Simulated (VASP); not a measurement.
**CmAs: single point with PBE+U**

The system is CmAs.

```
Cm As
1.0
     0.00000    3.02717    3.02717
     3.02717    0.00000    3.02717
     3.02717    3.02717    0.00000
Cm As
1 1
Direct
  0.50000 0.50000 0.50000
  0.00000 0.00000 0.00000
```

```json
{
 "Program": "VASP 6.6.1",
 "Task": "single point",
 "Functional": "PBE",
 "Potentials or basis": "VASP PAW PBE potentials, release 64 (Cm, As)",
 "Cutoff": "520 eV",
 "k mesh": "8 × 8 × 8",
 "Occupations": "gaussian, width 0.05 eV",
 "Spin": "collinear spin",
 "Starting moments": "[7.0, 0.0] μB",
 "Hubbard terms": "Cm f U = 4.0 eV",
 "Dipole correction": "no",
 "Further INCAR settings": "ALGO = Normal; EDIFF = 1e-07; NBANDS = 22"
}
```

```yaml
Pressure: -2.6 GPa
Band_gap_on_the_k_mesh: zero (filled and empty bands overlap)
Net_moment: 6.99 μB per cell
Site_moments: Cm +6.89; As -0.11 μB
Valence_electrons_inside_the_program's_atomic_spheres: Cm 16.04; As 2.83
```

Levels at points of the mesh, in eV from the Fermi level:
Spin up:
```csv
k point,band 12,band 13,band 14,band 15,band 16,band 17,band 18,band 19
"(0.00, 0.00, 0.00)",-4.76,0.75,0.75,0.75,1.07,1.07,1.07,1.96
"(0.50, 0.00, 0.00)",-4.72,-4.52,-2.14,-2.14,3.57,3.57,3.61,3.79
"(0.50, 0.50, 0.00)",-4.79,-2.22,-0.73,-0.29,-0.29,2.47,3.11,4.50
```
Spin down:
```csv
k point,band 5,band 6,band 7,band 8,band 9,band 10,band 11,band 12
"(0.00, 0.00, 0.00)",-10.79,-0.20,-0.20,-0.20,2.00,2.00,2.00,2.52
"(0.50, 0.00, 0.00)",-9.28,-4.20,-1.89,-1.89,2.28,2.72,2.72,2.98
"(0.50, 0.50, 0.00)",-10.00,-1.97,-0.71,-0.71,0.00,2.85,2.86,2.95
```

Eigenvalues of the final occupation matrices:
```
    site  spin  trace                         eigenvalues
site 1 f     1   6.93  0.99 0.99 0.99 0.99 0.99 0.99 0.99
site 1 f     2   0.07  0.00 0.01 0.01 0.01 0.02 0.02 0.02
```

Wall time 43 s on 1 thread of Intel(R) Xeon(R) 6975P-C (Granite Rapids), with other jobs on the host, peak memory 0.25 GiB.

Caveat: the magnetic or orbital state may not be the lowest; spin-orbit coupling is left out, which moves the levels of the heavy elements; the U is typed as a test and isn't derived for this compound.
